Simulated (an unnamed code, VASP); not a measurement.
**One calculation of SnSe2, two programs**

```
Sn Se
1.0
     3.64800    0.00000    0.00000
    -1.82400    3.15926    0.00000
     0.00000    0.00000    4.71180
Sn Se
1 2
Direct
  0.00000 0.00000 0.00000
  0.33333 0.66667 0.26513
  0.66667 0.33333 0.73487
```

Alike in both runs: task single point; functional PBE; dispersion D3(BJ); k mesh 12 × 12 × 6; occupations gaussian, width 0.03 eV; no spin polarisation.

|  | VASP | unnamed code |
| --- | --- | --- |
| version | VASP 6.6.1 | unnamed code |
| potentials or method | VASP PAW PBE potentials, release 64 (Sn_d, Se) | scalar-relativistic, plane waves, PAW |
| plane-wave cutoff (eV) | 500 | 420 |
| valence electrons in the cell | 26 | 46 |

|  | VASP | unnamed code | unnamed code less VASP |
| --- | --- | --- | --- |
| gap on the k mesh at the Fermi level (eV) | none | none | - |
| rms of the force components (eV/Å) | 2.159 | 2.145 | -0.0144 |

Atom by atom the forces differ by 0.014 eV/Å (rms over components). A gap of «none» marks a metal or a gap that the smearing closes. VASP's potentials hold 26 valence electrons a cell and the unnamed code's 46, so a difference there can come from the potentials and not from the codes.

Cost of the runs:

- unnamed code: 4.1 s of wall time on 1 thread of an Intel Xeon 6975P-C (Granite Rapids), started by `dft run input.yaml --threads 1 --pin off --max-ram 2048MiB --backend cpu --events-out ev --progress --plain --runs-dir out`.

Each run was timed once on a shared host, so it is rough. A run may also have computed things that aren't shown. The unnamed code was a development build.
